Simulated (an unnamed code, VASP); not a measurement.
**One calculation of HfMnN2, two programs**

```xyz
4
Lattice="3.8049 -2.6976 0.0000 3.8049 2.6976 0.0000 0.0000 0.0000 3.0705" Properties=species:S:1:pos:R:3 pbc="T T T"
Hf    3.8049    0.0000    0.0000
Mn    0.0000    0.0000    0.0000
N     1.6892    0.0000    0.0000
N     5.9207    0.0000    0.0000
```

Alike in both runs: functional PBE; k mesh 4 × 4 × 4; occupations gaussian, width 0.1 eV; collinear spin.

The unnamed code relaxed the structure, and its values are those at the end. VASP's run is a single point on that final structure, the one shown.

```csv
,VASP,unnamed code
version,VASP 6.6.1,unnamed code
potentials or method,"VASP PAW PBE potentials, release 64 (Hf_pv, Mn_pv, N)","scalar-relativistic, plane waves, PAW"
plane-wave cutoff (eV),520,420
valence electrons in the cell,33,51
```

The unnamed code gave:

- gap on the k mesh at the Fermi level (eV): none
- pressure (GPa): -0.1
- rms of the force components (eV/Å): 0.009
- net moment per atom (μB): 0.21
- size of the moment on the site where the two differ most (μB): 0.99

Problem. Which values does VASP return?

Solution. gap on the k mesh at the Fermi level (eV): none; pressure (GPa): -0.5; rms of the force components (eV/Å): 0.039; net moment per atom (μB): 0.21; size of the moment on the site where the two differ most (μB): 1.26.

Site moments also hang on the region over which each program counts them. A gap of «none» marks a metal or a gap that the smearing closes. VASP's potentials hold 33 valence electrons a cell and the unnamed code's 51, so a difference there can come from the potentials and not from the codes. The unnamed code's warnings: magnetization residual over threshold, seeded moment not kept.

The k mesh is coarse, so the values compare programs but aren't converged. Spin-orbit coupling is off throughout.

How long it took:

|  | unnamed code | VASP |
| --- | --- | --- |
| wall time | 178 s | not given |
| run on | 1 thread | 1 core |
| processor | Intel Xeon Platinum 8259CL (Skylake/Cascade Lake) | virtual AMD Turin |
| launch command | `dft run input.yaml --threads 1 --pin off --max-ram 2560MiB --backend cpu --events-out ev --progress --plain --runs-dir out` | `mpirun -np 1 vasp_std > vasp.out` |

Each time is that of a single run on a shared host, so it is rough. The unnamed code's time covers its whole relaxation, of 17 steps. The unnamed code was a development build. These times show the scale of the cost.
